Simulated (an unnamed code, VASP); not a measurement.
One calculation of Ta2C3, two programs

File INCAR:

```
SYSTEM = Ta2C3
ALGO = Normal
EDIFF = 1E-7
ENCUT = 520
GGA = PE
ISIF = 2
ISMEAR = 0
LASPH = .TRUE.
LCHARG = .FALSE.
LREAL = .FALSE.
LWAVE = .FALSE.
NBANDS = 25
NELM = 60
PREC = Accurate
SIGMA = 0.1
```

KPOINTS

```
k-points
0
G
  6 6 6
  0 0 0
```

POSCAR

```
Ta2C3
1.0
    1.5242173447      0.8800072943      7.0655205606
   -1.5242173447      0.8800072943      7.0655205606
    0.0000000000     -1.7600145885      7.0655205606
Ta C
2 3
Direct
    0.4000000000      0.4000000000      0.4000000000
    0.6000000000      0.6000000000      0.6000000000
    0.0000000000      0.0000000000      0.0000000000
    0.2095000000      0.2095000000      0.2095000000
    0.7905000000      0.7905000000      0.7905000000
```

Input for the unnamed code:

```yaml
crystal:
  lattice:
    - [1.5242173447, 0.8800072943, 7.0655205606]
    - [-1.5242173447, 0.8800072943, 7.0655205606]
    - [0.0, -1.7600145885, 7.0655205606]
  atoms:
    - { symbol: Ta, position: [0.4, 0.4, 0.4] }
    - { symbol: Ta, position: [0.6, 0.6, 0.6] }
    - { symbol: C, position: [0.0, 0.0, 0.0] }
    - { symbol: C, position: [0.2095, 0.2095, 0.2095] }
    - { symbol: C, position: [0.7905, 0.7905, 0.7905] }
basis:
  ecutwfc: 420
kpoints:
  mp_grid: { grid: [6, 6, 6] }
hamiltonian:
  xc: pbe
scf:
  occupations: { method: gaussian, width: 0.1 }
  lower_state_search: "off"
output:
  forces: true
  stress: true
  eigenvalues: true
```

Alike in both runs: task single point; functional PBE; k mesh 6 × 6 × 6; occupations gaussian, width 0.1 eV; no spin polarisation.

|  | VASP | unnamed code |
| --- | --- | --- |
| version | VASP 6.6.1 | unnamed code |
| potentials or method | VASP PAW PBE potentials, release 64 (Ta_pv, C) | scalar-relativistic, plane waves, PAW |
| plane-wave cutoff (eV) | 520 | 420 |
| valence electrons in the cell | 34 | 38 |

The unnamed code gave:

| Property | Result |
| --- | --- |
| gap on the k mesh at the Fermi level (eV) | none |
| pressure (GPa) | 8.2 |
| traceless stress, the component that is largest in VASP (GPa) | -16.27 |
| rms of the force components (eV/Å) | 0.377 |

Q: Which values does VASP return?

A: gap on the k mesh at the Fermi level (eV): none; pressure (GPa): 8.8; traceless stress, the component that is largest in VASP (GPa): -16.21; rms of the force components (eV/Å): 0.364.

Atom by atom the forces differ by 0.018 eV/Å (rms over components). A gap of «none» marks a metal or a gap that the smearing closes. VASP's potentials hold 34 valence electrons a cell and the unnamed code's 38, so a difference there can come from the potentials and not from the codes.

The k mesh is coarse, so the values compare programs but aren't converged. Neither program's run includes spin-orbit coupling.

Run times:

- unnamed code: 2.6 s of wall time on 1 thread of an Arm Neoverse V1, started by `dft run input.yaml --threads 1 --pin off --max-ram 2560MiB --backend cpu --events-out ev --progress --plain --runs-dir out`.

Each run was timed once on a host shared with other jobs, which can slow it. A time includes anything else that the run computed. The unnamed code was a development build. These times show the scale of the cost.
